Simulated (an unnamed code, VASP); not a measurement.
# Two plane-wave programs on BaZrO3

File INCAR:

```
SYSTEM = BaZrO3
PREC = Accurate
ENCUT = 600
EDIFF = 1E-7
ISMEAR = 0
SIGMA = 0.1
LREAL = .FALSE.
LASPH = .TRUE.
NELM = 120
ALGO = Normal
ISIF = 3
LWAVE = .FALSE.
LCHARG = .FALSE.
GGA = PE
IBRION = 2
NSW = 60
EDIFFG = -0.04
GGA_COMPAT = .FALSE.
NELMIN = 4
```

KPOINTS

```
Automatic mesh
0
G
  4 4 4
  0 0 0
```

File POSCAR:

```
BaZrO3
1.0
    4.1815000000      0.0000000000      0.0000000000
    0.0000000000      4.1815000000      0.0000000000
    0.0000000000      0.0000000000      4.1815000000
Ba Zr O
1 1 3
Direct
    0.5000000000      0.5000000000      0.5000000000
    0.0000000000      0.0000000000      0.0000000000
    0.5000000000      0.0000000000      0.0000000000
    0.0000000000      0.5000000000      0.0000000000
    0.0000000000      0.0000000000      0.5000000000
```

Input for the unnamed code:

```yaml
crystal:
  lattice:
    - [4.1815, 0.0, 0.0]
    - [0.0, 4.1815, 0.0]
    - [0.0, 0.0, 4.1815]
  atoms:
    - { symbol: Ba, position: [0.5, 0.5, 0.5] }
    - { symbol: Zr, position: [0.0, 0.0, 0.0] }
    - { symbol: O, position: [0.5, 0.0, 0.0] }
    - { symbol: O, position: [0.0, 0.5, 0.0] }
    - { symbol: O, position: [0.0, 0.0, 0.5] }
basis:
  ecutwfc: 420
kpoints:
  mp_grid: { grid: [4, 4, 4] }
hamiltonian:
  xc: pbe
scf:
  occupations: { method: gaussian, width: 0.1 }
output:
  forces: true
  stress: true
  eigenvalues: true
relax:
  adjacent_minimum: "off"
  f_tol: 0.04
  max_steps: 40
  cell: { stress_tol: 0.4 }
```

Alike in both runs: task relaxation of cell and atoms; functional PBE; k mesh 4 × 4 × 4; occupations gaussian, width 0.1 eV; no spin polarisation.

|  | VASP | unnamed code |
| --- | --- | --- |
| version | VASP 6.6.1 | unnamed code |
| potentials or method | VASP PAW PBE potentials, release 64 (Ba_sv, Zr_sv, O) | scalar-relativistic, plane waves, PAW |
| plane-wave cutoff (eV) | 600 | 420 |
| valence electrons in the cell | 40 | 40 |

```csv
,VASP,unnamed code,unnamed code less VASP
"gap on the k mesh at the Fermi level, each at its own relaxed structure (eV)",3.11,3.17,+0.060
relaxed volume (Å³/atom),15.20,15.10,-0.094
relaxed length of the cell vector where the two differ most in proportion (Å),4.235,4.227,-0.0088
```

Spin-orbit coupling is off throughout.

How long it took:

|  | unnamed code | VASP |
| --- | --- | --- |
| wall time | 30 s | not given |
| run on | 1 thread | 1 core |
| processor | Intel Xeon at 2.5 GHz (Skylake/Cascade Lake) | AMD EPYC (Zen 3) |
| launch command | `dft run input.yaml --threads 1 --pin off --max-ram 2560MiB --backend cpu --events-out ev --progress --plain --runs-dir out` | `mpirun -np 1 vasp_std > vasp.out` |

Each time is that of a single run on a host shared with other jobs, which can slow it. The unnamed code's time covers its whole relaxation, of 4 steps. The unnamed code was a development build. These times show the scale of the cost.
